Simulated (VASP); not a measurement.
Set up this calculation in VASP 6.6.1, as the native input.

| Quantity | Value |
| --- | --- |
| Task | single point |
| Functional | PBE |
| Potentials or basis | VASP PAW PBE potentials, release 64 (Ga_d, P) |
| Cutoff | 500 eV |
| k mesh | 8 × 8 × 8 |
| Occupations | gaussian, width 0.01 eV |
| Spin | no spin polarisation |
| Dipole correction | no |
| Further INCAR settings | ALGO = Normal; EDIFF = 1e-06; NBANDS = 16 |

The structure of GaP lies in POSCAR:

```
GaP
1.0
    0.0000000000      2.7525584772      2.7525584772
    2.7525584772      0.0000000000      2.7525584772
    2.7525584772      2.7525584772      0.0000000000
Ga P
1 1
Direct
    0.0000000000      0.0000000000      0.0000000000
    0.7500000000      0.7500000000      0.7500000000
```

One way to write it, as run:

INCAR

```
PREC = Accurate ; ENCUT = 500
EDIFF = 1E-6 ; ISMEAR = 0
SIGMA = 0.01 ; LREAL = F
LASPH = T ; NELM = 120
ALGO = Normal ; ISIF = 2
LWAVE = F ; LCHARG = T
GGA = PE ; LELF = T
LVHAR = T ; NBANDS = 16
GGA_COMPAT = F
```

KPOINTS

```
regular mesh
0
Gamma
  8 8 8
```

Potentials or basis: VASP PAW PBE potentials, release 64 (Ga_d, P).

Run with:

```sh
$ cat potpaw_PBE.64/Ga_d/POTCAR potpaw_PBE.64/P/POTCAR > POTCAR
$ mpirun -np 1 vasp_std > vasp.out
```

It gave:

The pressure is 0.0 GPa and the band gap on the k mesh is 1.58 eV.

Wall time 15 s on 1 thread of Intel Xeon 8481C (shared host), peak memory 0.16 GiB.
